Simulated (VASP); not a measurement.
# AlNi3 in VASP: a series of runs

Aim: see how the results for AlNi3 move with the level of theory and the settings. Levels: PBE, PBEsol-based screened hybrid with 25 % exact exchange. Tasks: single point.

Everything below comes from runs of VASP 6.6.1. Logs are shortened: lines on timing, memory, paths and dates and some standing lists are left out, and cuts for length are marked.

### Step 1. The cell of the first run

The structure is cubic, space group Pm-3m (No. 221). The conventional cell has a = 3.523 Å, b = 3.523 Å, c = 3.523 Å, α = 90.00°, β = 90.00°, γ = 90.00°. Ni (site symmetry 4/mmm) has 8 Ni at 2.49 Å and 4 Al at 2.49 Å within 3.3 Å. Al (site symmetry m-3m) has 12 Ni at 2.49 Å within 3.3 Å.

### Step 2. Single point, PBE, collinear spin, ferromagnetic start

The input, INCAR:

```
SYSTEM = AlNi3
ALGO = Normal
EDIFF = 1E-6
ENCUT = 690
GGA = PE
GGA_COMPAT = .False.
ISIF = 2
ISMEAR = -1
ISPIN = 2
LASPH = .True.
LCHARG = .True.
LELF = .True.
LMAXMIX = 4
LORBIT = 11
LREAL = .False.
LVHAR = .True.
LWAVE = .False.
MAGMOM = 0.5 0.5 0.5 0
NBANDS = 40
NELM = 200
NUPDOWN = 1.5
PREC = Accurate
SIGMA = 0.05
```

The input, KPOINTS:

```
k-points
0
Gamma
  6 6 6
  0 0 0
```

The input, POSCAR:

```
AlNi3
1.0
    3.5230547267      0.0000000000      0.0000000000
    0.0000000000      3.5230547267      0.0000000000
    0.0000000000      0.0000000000      3.5230547267
Ni Al
3 1
Direct
    0.5000000000      0.5000000000      0.0000000000
    0.5000000000      0.0000000000      0.5000000000
    0.0000000000      0.5000000000      0.5000000000
    0.0000000000      0.0000000000      0.0000000000
```

Potentials or basis: VASP PAW PBE potentials, release 64 (Ni_sv_GW, Al).

Launch:

```bash
$ cat potpaw_PBE.64/Ni_sv_GW/POTCAR potpaw_PBE.64/Al/POTCAR > POTCAR
$ mpirun -np 1 vasp_std > vasp.out
```

OUTCAR:

```text
SYSTEM = AlNi3
   EDIFF = 1E-6
   ENCUT = 690
   GGA = PE
   ISIF = 2
   ISMEAR = -1
   ISPIN = 2
   LASPH = .True.
   LORBIT = 11
   LREAL = .False.
   NELM = 200
   NUPDOWN = 1.5
   PREC = Accurate

 ion  position               nearest neighbor table
   1  0.500  0.500  0.000-   2 2.49   3 2.49   4 2.49   2 2.49   3 2.49   2 2.49   4 2.49   2 2.49
                             3 2.49   4 2.49   3 2.49   4 2.49
   2  0.500  0.000  0.500-   1 2.49   3 2.49   4 2.49   1 2.49   4 2.49   1 2.49   3 2.49   1 2.49
                             3 2.49   4 2.49   4 2.49   3 2.49
   3  0.000  0.500  0.500-   1 2.49   2 2.49   4 2.49   1 2.49   4 2.49   2 2.49   4 2.49   4 2.49
                             1 2.49   2 2.49   1 2.49   2 2.49
   4  0.000  0.000  0.000-   1 2.49   2 2.49   3 2.49   2 2.49   3 2.49   1 2.49   3 2.49   3 2.49
                             1 2.49   2 2.49   2 2.49   1 2.49

  LATTYP: Found a simple cubic cell.
 ALAT       =     3.5230547267

  Lattice vectors:

 A1 = (   3.5230547267,   0.0000000000,   0.0000000000)
 A2 = (   0.0000000000,   3.5230547267,   0.0000000000)
 A3 = (   0.0000000000,   0.0000000000,   3.5230547267)

Analysis of symmetry for initial positions (statically):
=====================================================================
 Subroutine PRICEL returns:
 Original cell was already a primitive cell.

 Routine SETGRP: Setting up the symmetry group for a
 simple cubic supercell.

 Subroutine GETGRP returns: Found 48 space group operations
 (whereof 48 operations were pure point group operations)
 out of a pool of 48 trial point group operations.

The static configuration has the point symmetry O_h .

Analysis of symmetry for dynamics (positions and initial velocities):
=====================================================================
 Subroutine PRICEL returns:
 Original cell was already a primitive cell.

 Routine SETGRP: Setting up the symmetry group for a
 simple cubic supercell.

 Subroutine GETGRP returns: Found 48 space group operations
 (whereof 48 operations were pure point group operations)
 out of a pool of 48 trial point group operations.

The dynamic configuration has the point symmetry O_h .

Analysis of structural, dynamic, and magnetic symmetry:
=====================================================================
 Subroutine PRICEL returns:
 Original cell was already a primitive cell.

 Routine SETGRP: Setting up the symmetry group for a
 simple cubic supercell.

[... 130 lines left out ...]
   AEXX    =    0.0000 exact exchange contribution
   IVDW    =     0    specifies the selected vdW correction
   LEPSILON=     F    determine dielectric tensor
   LRPA    =     F    only Hartree local field effects (RPA)
 spin polarized calculation
  energy-cutoff  :      690.00
  volume of cell :       43.73
 maximum number of plane-waves:      1856
   NGX = 15   NGY = 15   NGZ = 15

 number of electron      56.9999877 magnetization       1.4999997

 Free energy of the ion-electron system (eV)
  ---------------------------------------------------
  ext. energy  EPLUGINS =         0.00000000
  ---------------------------------------------------
  free energy    TOTEN  =       -24.53092605 eV

  energy without entropy =      -24.50051174  energy(sigma->0) =      -24.51571890

 E-fermi :   8.6840     XC(G=0): -13.3195

 val. band max:        9.4318084858   @ k =   0.1667   0.1667   0.1667
 cond. band min:       8.7300921652   @ k =   0.3333   0.1667   0.1667
 fundamental gap:     -0.7017163206
 Fermi energy:         9.4511099703

 spin component 1

 k-point     1 :       0.0000    0.0000    0.0000
  band No.  band energies     occupation
      1     -94.6224      1.00000
      2     -94.5893      1.00000
      3     -94.5893      1.00000
      4     -55.0690      1.00000
      5     -55.0690      1.00000
      6     -55.0690      1.00000
[... 849 lines left out ...]
     39      28.9953      0.00000
     40      29.0813      0.00000
 Fermi energy:         8.6839925267

 spin component 2

 k-point     1 :       0.0000    0.0000    0.0000
  band No.  band energies     occupation
      1     -94.0186      1.00000
      2     -93.9848      1.00000
      3     -93.9848      1.00000
      4     -54.4826      1.00000
      5     -54.4826      1.00000
      6     -54.4826      1.00000
[... 849 lines left out ...]
     39      29.0256      0.00000
     40      29.0497      0.00000

------------------------ aborting loop because EDIFF is reached ----------------------------------------

  FORCE on cell =-STRESS in cart. coord.  units (eV):
  Direction    XX          YY          ZZ          XY          YZ          ZX
  --------------------------------------------------------------------------------------
  -------------------------------------------------------------------------------------
  Total        2.0807166      2.0807166      2.0807166      0.0000000      0.0000000     -0.0000000
  in kB       76.2369198     76.2369198     76.2369198      0.0000000      0.0000000     -0.0000000
  external PRESSURE =      76.2369198 kB  Pullay stress =       0.0000000 kB

 VOLUME and BASIS-vectors are now :
 -----------------------------------------------------------------------------
  energy-cutoff  :      690.00
  volume of cell :       43.73
      direct lattice vectors                 reciprocal lattice vectors
     3.523054727  0.000000000  0.000000000     0.283844583  0.000000000  0.000000000
     0.000000000  3.523054727  0.000000000     0.000000000  0.283844583  0.000000000
     0.000000000  0.000000000  3.523054727     0.000000000  0.000000000  0.283844583

 POSITION                                       TOTAL-FORCE (eV/Angst)
 -----------------------------------------------------------------------------------
      1.76153      1.76153      0.00000         0.000000      0.000000      0.000000
      1.76153      0.00000      1.76153         0.000000      0.000000      0.000000
      0.00000      1.76153      1.76153         0.000000      0.000000      0.000000
      0.00000      0.00000      0.00000         0.000000      0.000000      0.000000
 -----------------------------------------------------------------------------------
    total drift:                                0.000000      0.000000     -0.000000

  FREE ENERGIE OF THE ION-ELECTRON SYSTEM (eV)
  ---------------------------------------------------
  free  energy   TOTEN  =       -24.5309260512 eV

  energy  without entropy=      -24.5005117442  energy(sigma->0) =      -24.51571890

 total charge

# of ion       s       p       d       f       tot
--------------------------------------------------
    1        2.244   6.327   7.842   0.004  16.417
    2        2.244   6.327   7.842   0.004  16.417
    3        2.244   6.327   7.842   0.004  16.417
    4        0.411   0.415   0.000   0.000   0.825
--------------------------------------------------
tot          7.143  19.396  23.526   0.012  50.077

 magnetization (x)

# of ion       s       p       d       f       tot
--------------------------------------------------
    1        0.001   0.008   0.488   0.000   0.498
    2        0.001   0.008   0.488   0.000   0.498
    3        0.001   0.008   0.488   0.000   0.498
    4        0.007   0.004   0.000   0.000   0.011
--------------------------------------------------
tot          0.012   0.028   1.465   0.000   1.504
```

stdout:

```text
POSCAR found type information on POSCAR NiAl
 POSCAR found :  2 types and       4 ions
 scaLAPACK will be used
 LDA part: xc-table for (Slater+PW92), standard interpolation
 POSCAR, INCAR and KPOINTS ok, starting setup
 FFT: planning ... GRIDC
 FFT: planning ... GRID_SOFT
 FFT: planning ... GRID
 WAVECAR not read
 entering main loop
```

Run time: 2.5 min. Hardware: 1 thread of Intel Xeon 6975P-C (Granite Rapids), shared host; peak memory 0.25 GiB.

Results:

* Free energy: -24.5309 eV
* Pressure: 7.6 GPa
* Net moment: 1.50 μB per cell
* Site moments: Ni +0.50; Al +0.01 μB
* Valence electrons inside the program's atomic spheres: Ni 16.42; Al 0.82

Caveat: the cell stands under pressure; the total moment is fixed, so each spin has its own Fermi level and the state may be an excited one.

### Step 3. Single point, PBEsol-based screened hybrid with 25 % exact exchange, collinear spin, ferromagnetic start

POSCAR is that of step 2.

The input, INCAR.step1:

```
SYSTEM = AlNi3
ALGO = Normal
EDIFF = 1E-5
ENCUT = 520
GGA = PE
ISIF = 2
ISMEAR = -1
ISPIN = 2
KPAR = 4
LASPH = .TRUE.
LCHARG = .FALSE.
LMAXMIX = 4
LORBIT = 11
LREAL = .FALSE.
LWAVE = .TRUE.
MAGMOM = 1 1 1 0
NBANDS = 28
NELM = 150
PREC = Accurate
SIGMA = 0.05
```

The input, INCAR.step2:

```
SYSTEM = AlNi3
AEXX = 0.25
ALGO = Normal
EDIFF = 1E-6
ENCUT = 520
GGA = PS
HFSCREEN = 0.207
ISIF = 2
ISMEAR = -1
ISPIN = 2
ISTART = 1
KPAR = 4
LASPH = .TRUE.
LCHARG = .FALSE.
LHFCALC = .TRUE.
LMAXMIX = 4
LORBIT = 11
LREAL = .FALSE.
LWAVE = .FALSE.
MAGMOM = 1 1 1 0
NBANDS = 28
NELM = 150
PREC = Accurate
PRECFOCK = Normal
SIGMA = 0.05
```

The input, KPOINTS:

```
k-points
0
G
  4 4 4
  0 0 0
```

Potentials or basis: VASP PAW PBE potentials, release 64 (Ni, Al).

Launch:

```bash
$ cat potpaw_PBE.64/Ni/POTCAR potpaw_PBE.64/Al/POTCAR > POTCAR
$ cp INCAR.step1 INCAR
$ mpirun -np 4 vasp_std > vasp.out
$ cp INCAR.step2 INCAR
$ mpirun -np 4 vasp_std > vasp.out
```

It took 23 min on 4 MPI ranks of Intel Xeon Platinum 8375C at 2.90GHz (Ice Lake), shared host; peak memory 0.3 GiB.

It converged, with:

| Property | Result |
| --- | --- |
| Free energy | -26.5108 eV |
| Pressure | -5.8 GPa |
| Net moment | 0.00 μB per cell |
| Valence electrons inside the program's atomic spheres | Ni 9.54; Al 0.87 |

Levels at points of the mesh, in eV from the Fermi level:
Spin up:
```
           k point  band 12  band 13  band 14  band 15  band 16  band 17  band 18  band 19  band 20  band 21
(0.00, 0.00, 0.00)    -1.27    -0.62     0.26     0.26     0.26     1.39     1.39     1.39     8.03     8.03
(0.50, 0.00, 0.00)    -1.84    -1.59    -1.56    -1.56    -1.14     0.23     6.74     6.74     6.87     6.87
(0.50, 0.50, 0.00)    -2.01    -1.96    -1.58    -1.53    -1.11    -0.78     1.43     1.43     9.59     9.68
(0.50, 0.50, 0.50)    -2.07    -2.07    -1.65    -1.65    -0.18    -0.18    -0.18     0.16     4.38     5.50
```
Spin down:
| k point | band 12 | band 13 | band 14 | band 15 | band 16 | band 17 | band 18 | band 19 | band 20 | band 21 |
| --- | --- | --- | --- | --- | --- | --- | --- | --- | --- | --- |
| (0.00, 0.00, 0.00) | -1.27 | -0.62 | 0.26 | 0.26 | 0.26 | 1.39 | 1.39 | 1.39 | 8.03 | 8.03 |
| (0.50, 0.00, 0.00) | -1.84 | -1.59 | -1.56 | -1.56 | -1.14 | 0.23 | 6.74 | 6.74 | 6.87 | 6.87 |
| (0.50, 0.50, 0.00) | -2.01 | -1.96 | -1.58 | -1.53 | -1.11 | -0.78 | 1.43 | 1.43 | 9.59 | 9.68 |
| (0.50, 0.50, 0.50) | -2.07 | -2.07 | -1.65 | -1.65 | -0.18 | -0.18 | -0.18 | 0.16 | 4.38 | 5.50 |

Caveat: the k points lie up to 0.45 Å⁻¹ apart; the moments typed at the start vanished in this run; the PAW data sets were made with another functional, which shifts forces and pressure a little.

### Step 4. Single point, PBE, collinear spin, ferromagnetic start

The input, INCAR:

```
SYSTEM = AlNi3
PREC = Accurate
ENCUT = 520
EDIFF = 1E-6
ISMEAR = 1
SIGMA = 0.1
LREAL = .FALSE.
LASPH = .TRUE.
NELM = 150
ALGO = Normal
ISIF = 2
LWAVE = .FALSE.
LCHARG = .TRUE.
ISPIN = 2
MAGMOM = 1 1 1 0
LORBIT = 11
LMAXMIX = 4
GGA = PE
LELF = .TRUE.
LVHAR = .TRUE.
NBANDS = 28
```

The input, KPOINTS:

```
regular mesh
0
G
  6 6 6
  0 0 0
```

The input, POSCAR:

```
AlNi3
1.0
    3.5230547267      0.0000000000      0.0000000000
    0.0000000000      3.5230547267      0.0000000000
    0.0000000000      0.0000000000      3.5230547267
Ni Al
3 1
Direct
    0.5026850000      0.4964100000      0.0135770000
    0.5005900000      0.0062450000      0.4979510000
   -0.0162060000      0.4975420000      0.5045350000
   -0.0001420000     -0.0006570000     -0.0019820000
```

Launch:

```bash
$ cat potpaw_PBE.64/Ni/POTCAR potpaw_PBE.64/Al/POTCAR > POTCAR
$ mpirun -np 1 vasp_std > vasp.out
```

It took 1.9 min on 1 thread of Intel Xeon 6975P-C (Granite Rapids), shared host; peak memory 0.31 GiB.

It converged, with:

```
Free energy                                           : -21.8258 eV
Pressure                                              : 7.7 GPa
Largest force                                         : 0.667 eV/Å
Net moment                                            : 0.76 μB per cell
Site moments                                          : Ni +0.27; Al -0.01 μB
Valence electrons inside the program's atomic spheres : Ni 9.45; Al 0.82
```

Forces on the atoms (eV/Å):
```
Ni  -0.395  0.231 -0.435
Ni  -0.324 -0.336  0.289
Ni   0.635  0.193  0.067
Al   0.083 -0.088  0.079
```

Stress tensor (GPa, compression positive):
```
 7.66  0.18  0.23
 0.18  7.77 -0.20
 0.23 -0.20  7.77
```

Levels at points of the mesh, in eV from the Fermi level:
Spin up:
| k point | band 15 | band 16 | band 17 | band 18 | band 19 | band 20 |
| --- | --- | --- | --- | --- | --- | --- |
| (0.00, 0.00, 0.00) | -0.11 | -0.10 | 0.89 | 0.91 | 0.92 | 6.71 |
| (0.50, 0.00, 0.00) | -1.08 | -0.54 | -0.11 | 5.54 | 5.55 | 5.79 |
| (0.00, 0.50, 0.00) | -1.08 | -0.54 | -0.11 | 5.58 | 5.59 | 5.73 |
| (0.00, 0.00, 0.50) | -1.07 | -0.54 | -0.11 | 5.59 | 5.60 | 5.73 |
| (0.50, 0.50, 0.00) | -1.02 | -1.00 | -0.60 | 0.86 | 0.86 | 8.28 |
| (0.00, 0.50, 0.50) | -1.01 | -1.00 | -0.60 | 0.86 | 0.86 | 8.28 |
| (0.50, 0.00, 0.50) | -1.03 | -1.00 | -0.60 | 0.86 | 0.86 | 8.25 |
| (0.50, 0.50, 0.50) | -1.10 | -0.28 | -0.27 | -0.27 | -0.20 | 3.56 |
Spin down:
| k point | band 13 | band 14 | band 15 | band 16 | band 17 | band 18 | band 19 | band 20 |
| --- | --- | --- | --- | --- | --- | --- | --- | --- |
| (0.00, 0.00, 0.00) | 0.01 | 0.36 | 0.36 | 0.37 | 0.85 | 0.88 | 0.89 | 6.80 |
| (0.50, 0.00, 0.00) | -0.94 | -0.91 | -0.84 | -0.34 | 0.36 | 5.60 | 5.61 | 5.85 |
| (0.00, 0.50, 0.00) | -0.95 | -0.88 | -0.83 | -0.34 | 0.36 | 5.64 | 5.65 | 5.78 |
| (0.00, 0.00, 0.50) | -0.94 | -0.89 | -0.83 | -0.34 | 0.36 | 5.64 | 5.66 | 5.79 |
| (0.50, 0.50, 0.00) | -1.16 | -1.05 | -0.80 | -0.58 | -0.45 | 1.17 | 1.17 | 8.31 |
| (0.00, 0.50, 0.50) | -1.16 | -1.08 | -0.80 | -0.57 | -0.45 | 1.17 | 1.17 | 8.32 |
| (0.50, 0.00, 0.50) | -1.16 | -1.04 | -0.80 | -0.59 | -0.46 | 1.17 | 1.17 | 8.28 |
| (0.50, 0.50, 0.50) | -1.19 | -0.91 | -0.90 | -0.23 | 0.12 | 0.12 | 0.13 | 3.66 |

Caveat: the cell stands under pressure.

### Step 5. Single point, PBE, collinear spin, ferromagnetic start

The input, INCAR:

```
PREC = Accurate ; ENCUT = 520
EDIFF = 1E-6 ; ISMEAR = 1
SIGMA = 0.1 ; LREAL = False
LASPH = True ; NELM = 150
ALGO = Normal ; ISIF = 2
LWAVE = False ; LCHARG = False
ISPIN = 2 ; MAGMOM = 1 1 1 0
LORBIT = 11 ; LMAXMIX = 4
GGA = PE ; NBANDS = 28
```

The input, KPOINTS:

```
Automatic mesh
0
Gamma
  6 6 6
```

POSCAR is that of step 4.

Launch:

```bash
$ cat potpaw_PBE.64/Ni/POTCAR potpaw_PBE.64/Al/POTCAR > POTCAR
$ mpirun -np 1 vasp_std > vasp.out
```

Run time: 2 min. Hardware: 1 thread of Intel Xeon 6975P-C (Granite Rapids), shared host; peak memory 0.31 GiB.

The run converged. Its results:

```yaml
Free_energy: -21.8258 eV
Pressure: 7.7 GPa
Largest_force: 0.667 eV/Å
Net_moment: 0.76 μB per cell
Site_moments: Ni +0.27; Al -0.01 μB
Valence_electrons_inside_the_program's_atomic_spheres: Ni 9.45; Al 0.82
```

Forces on the atoms (eV/Å):
```
Ni  -0.395  0.231 -0.435
Ni  -0.324 -0.336  0.289
Ni   0.635  0.193  0.067
Al   0.083 -0.088  0.079
```

Stress tensor (GPa, compression positive):
```
 7.66  0.18  0.23
 0.18  7.77 -0.20
 0.23 -0.20  7.77
```

Levels at points of the mesh, in eV from the Fermi level:
Spin up:
| k point | band 13 | band 14 | band 15 | band 16 | band 17 | band 18 | band 19 | band 20 | band 21 | band 22 |
| --- | --- | --- | --- | --- | --- | --- | --- | --- | --- | --- |
| (0.00, 0.00, 0.00) | -0.28 | -0.11 | -0.11 | -0.10 | 0.89 | 0.91 | 0.92 | 6.71 | 6.71 | 7.56 |
| (0.50, 0.00, 0.00) | -1.27 | -1.15 | -1.08 | -0.54 | -0.11 | 5.54 | 5.55 | 5.79 | 5.80 | 6.55 |
| (0.00, 0.50, 0.00) | -1.28 | -1.13 | -1.08 | -0.54 | -0.11 | 5.58 | 5.59 | 5.73 | 5.74 | 6.58 |
| (0.00, 0.00, 0.50) | -1.27 | -1.14 | -1.07 | -0.54 | -0.11 | 5.59 | 5.60 | 5.73 | 5.74 | 6.56 |
| (0.50, 0.50, 0.00) | -1.35 | -1.19 | -1.02 | -1.00 | -0.60 | 0.86 | 0.86 | 8.28 | 8.31 | 8.39 |
| (0.00, 0.50, 0.50) | -1.35 | -1.22 | -1.01 | -1.00 | -0.60 | 0.86 | 0.86 | 8.28 | 8.30 | 8.37 |
| (0.50, 0.00, 0.50) | -1.35 | -1.19 | -1.03 | -1.00 | -0.60 | 0.86 | 0.86 | 8.25 | 8.32 | 8.43 |
| (0.50, 0.50, 0.50) | -1.35 | -1.10 | -1.10 | -0.28 | -0.27 | -0.27 | -0.20 | 3.56 | 4.14 | 4.14 |
Spin down:
| k point | band 13 | band 14 | band 15 | band 16 | band 17 | band 18 | band 19 | band 20 |
| --- | --- | --- | --- | --- | --- | --- | --- | --- |
| (0.00, 0.00, 0.00) | 0.01 | 0.36 | 0.36 | 0.37 | 0.85 | 0.88 | 0.89 | 6.80 |
| (0.50, 0.00, 0.00) | -0.94 | -0.91 | -0.84 | -0.34 | 0.36 | 5.60 | 5.61 | 5.85 |
| (0.00, 0.50, 0.00) | -0.95 | -0.88 | -0.83 | -0.34 | 0.36 | 5.64 | 5.65 | 5.78 |
| (0.00, 0.00, 0.50) | -0.94 | -0.89 | -0.83 | -0.34 | 0.36 | 5.64 | 5.66 | 5.79 |
| (0.50, 0.50, 0.00) | -1.16 | -1.05 | -0.80 | -0.58 | -0.45 | 1.17 | 1.17 | 8.31 |
| (0.00, 0.50, 0.50) | -1.16 | -1.08 | -0.80 | -0.57 | -0.45 | 1.17 | 1.17 | 8.32 |
| (0.50, 0.00, 0.50) | -1.16 | -1.04 | -0.80 | -0.59 | -0.46 | 1.17 | 1.17 | 8.28 |
| (0.50, 0.50, 0.50) | -1.19 | -0.91 | -0.90 | -0.23 | 0.12 | 0.12 | 0.13 | 3.66 |

Caveat: the cell stands under pressure.

### Step 6. Overview

| level | potentials or basis | fixed moment (μB) | cell | k mesh | cutoff (eV) | smearing | grid for exact exchange (PRECFOCK) | share of exact exchange | screening parameter | gap on the mesh (eV) | pressure (GPa) | moment (μB) |
| --- | --- | --- | --- | --- | --- | --- | --- | --- | --- | --- | --- | --- |
| PBE | VASP PAW PBE potentials, release 64 (Ni_sv_GW, Al) | 1.5 | as given, atomic positions A | 6 × 6 × 6 | 690 | fermi-dirac 0.05 eV | - | - | - | - | 7.6 | 1.50 |
| PBEsol-based screened hybrid with 25 % exact exchange | VASP PAW PBE potentials, release 64 (Ni, Al) | - | as given, atomic positions A | 4 × 4 × 4 | 520 | fermi-dirac 0.05 eV | Normal | 0.25 | 0.207 1/Å | none | -5.8 | 0.00 |
| PBE | VASP PAW PBE potentials, release 64 (Ni, Al) | - | as given, atomic positions B | 6 × 6 × 6 | 520 | methfessel-paxton 0.1 eV | - | - | - | none | 7.7 | 0.76 |

Alike in all rows: task single point; spin collinear, ferromagnetic start.

Caveats: some runs use coarse meshes; the cell stands under pressure (at least some runs); the total moment is fixed, so each spin has its own Fermi level and the state may be an excited one (at least some runs); the moments typed at the start vanished in this run (at least some runs); the PAW data sets were made with another functional, which shifts forces and pressure a little (at least some runs).

Total energies depend on the potentials used, so only differences within one code and one set of settings carry meaning.

The gap in the log of VASP goes by the Fermi energy; the results here count the filled bands.